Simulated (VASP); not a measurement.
Input of a VASP 6.6.1 run:

Contents of POSCAR:

```
Al16NiN16
1.0
    6.2595139100      0.0000000600      0.0000000000
   -3.1297570100      5.4208980300      0.0000000000
    0.0000000000      0.0000000000     10.0348065900
Al N Ni
16 16 1
Direct
    0.3350332000      0.1676668000      0.2411502400
    0.1751648200      0.3514592600      0.5052236900
    0.3340810600      0.1671770300      0.7467186100
    0.1659153000      0.3329746000      0.9941182100
    0.3327037100      0.6665143600      0.2416705200
    0.1751459200      0.8240155600      0.5052075100
    0.3327082300      0.6664925700      0.7529488400
    0.1659062500      0.8332410100      0.9941185100
    0.8315154200      0.1676895800      0.2411623400
    0.6659625000      0.3331375100      0.4981796600
    0.8320043900      0.1671907600      0.7466856700
    0.6660185300      0.3331540900      0.9931657600
    0.8315137800      0.6641357700      0.2411629900
    0.6477227700      0.8240138600      0.5052526200
    0.8319957600      0.6650819900      0.7466883000
    0.6662319400      0.8332687400      0.9940936500
    0.3469751200      0.1736466500      0.4435394000
    0.1674255800      0.3359926200      0.1842346200
    0.3325477200      0.1664231900      0.9385069500
    0.1677209300      0.3364984500      0.6947556400
    0.3326933900      0.6665083600      0.4362461200
    0.1674190800      0.8317430500      0.1842318300
    0.3326893800      0.6665021200      0.9411996900
    0.1677061800      0.8314873800      0.6947471000
    0.8255236900      0.1736567200      0.4436537000
    0.6660273800      0.3331639400      0.1851792300
    0.8327552900      0.1664482500      0.9384734800
    0.6660038600      0.3331332200      0.6918097300
    0.8255033100      0.6521743400      0.4436295100
    0.6632243800      0.8317741900      0.1842133900
    0.8327402400      0.6665929400      0.9384780200
    0.6626979300      0.8314838800      0.6947712400
   -0.0007133900     -0.0001852200      0.4000407300
```

File INCAR.step1:

```
PREC = Accurate
ENCUT = 520
EDIFF = 1E-5
ISMEAR = -1
SIGMA = 0.01
LREAL = Auto
LASPH = True
NELM = 120
ALGO = Normal
ISIF = 2
LWAVE = True
NBANDS = 91
GGA = PE
GGA_COMPAT = False
```

INCAR.step2

```
PREC = Accurate
ENCUT = 520
EDIFF = 1E-6
ISMEAR = -1
SIGMA = 0.01
LREAL = Auto
LASPH = True
NELM = 120
ALGO = Normal
ISIF = 2
LWAVE = False
LCHARG = True
GGA = PE
LHFCALC = True
AEXX = 0.25
PRECFOCK = Fast
LELF = True
LVHAR = True
NBANDS = 91
ISTART = 1
GGA_COMPAT = False
```

File KPOINTS:

```
regular mesh
0
Gamma
  1 1 1
```

Potentials or basis: VASP PAW PBE potentials, release 64 (Al, N, Ni).

Run with:

```sh
$ cat potpaw_PBE.64/Al/POTCAR potpaw_PBE.64/N/POTCAR potpaw_PBE.64/Ni/POTCAR > POTCAR
$ cp INCAR.step1 INCAR
$ mpirun -np 1 vasp_gam > vasp.out
$ cp INCAR.step2 INCAR
$ mpirun -np 1 vasp_gam > vasp.out
```

(1) Estimate the band gap on the k mesh.

(2) Predict the pressure.

(3) What does it give for the largest force?

Results:

(1) 4.36 eV.

(2) 1.3 GPa.

(3) 0.261 eV/Å.

Caveat: the k points lie up to 1.16 Å⁻¹ apart; the PAW data sets were made with another functional, which shifts forces and pressure a little.

The PBE0 single point behind this (33 atoms in its input) took 6.5 min of wall time on one MPI rank of Intel Xeon 8259CL. The host was shared with other jobs.
